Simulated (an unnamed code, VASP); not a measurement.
# Two plane-wave programs on Mg3Zr2CuSi3

```xyz
9
Lattice="7.7039 0.0000 0.0000 -3.8519 6.6718 0.0000 0.0000 0.0000 3.1338" Properties=species:S:1:pos:R:3 pbc="T T T"
Mg    1.9585    0.0000    0.0000
Mg    2.8727    4.9757    0.0000
Mg   -0.9792    1.6961    0.0000
Zr    3.8519    2.2239    0.0000
Zr    0.0000    4.4478    0.0000
Si    4.8180    0.0000    1.5669
Si   -2.4090    4.1725    1.5669
Si    1.4430    2.4993    1.5669
Cu    0.0000    0.0000    1.5669
```

Alike in both runs: functional PBE; k mesh 6 × 6 × 10; occupations gaussian, width 0.1 eV; no spin polarisation.

The unnamed code relaxed the structure, and its values are those at the end. VASP's run is a single point on that final structure, the one shown.

```csv
,VASP,unnamed code
version,VASP 6.6.1,unnamed code
potentials or method,"VASP PAW PBE potentials, release 64 (Mg, Zr_sv, Si, Cu)","scalar-relativistic, plane waves, PAW"
plane-wave cutoff (eV),520,420
valence electrons in the cell,53,85
```

|  | VASP | unnamed code | unnamed code less VASP |
| --- | --- | --- | --- |
| gap on the k mesh at the Fermi level (eV) | none | none | - |
| pressure (GPa) | 0.0 | 0.0 | +0.03 |

A gap of «none» marks a metal or a gap that the smearing closes. The functional is the same, so the differences come from potentials, cutoffs and numerics. VASP's potentials hold 53 valence electrons a cell and the unnamed code's 85, so a difference there can come from the potentials and not from the codes.

How long it took:

|  | unnamed code | VASP |
| --- | --- | --- |
| wall time | 169 s | not given |
| run on | 1 thread | 1 core |
| processor | AMD EPYC 7R43 (Zen 3) | Intel Xeon 8259CL |
| launch command | `dft run input.yaml --threads 1 --pin off --max-ram 2560MiB --backend cpu --events-out ev --progress --plain --runs-dir out` | `mpirun -np 1 vasp_std > vasp.out` |

Each time is that of a single run on a shared host, so it is rough. The unnamed code's time covers its whole relaxation, of 6 steps. The unnamed code was a development build.
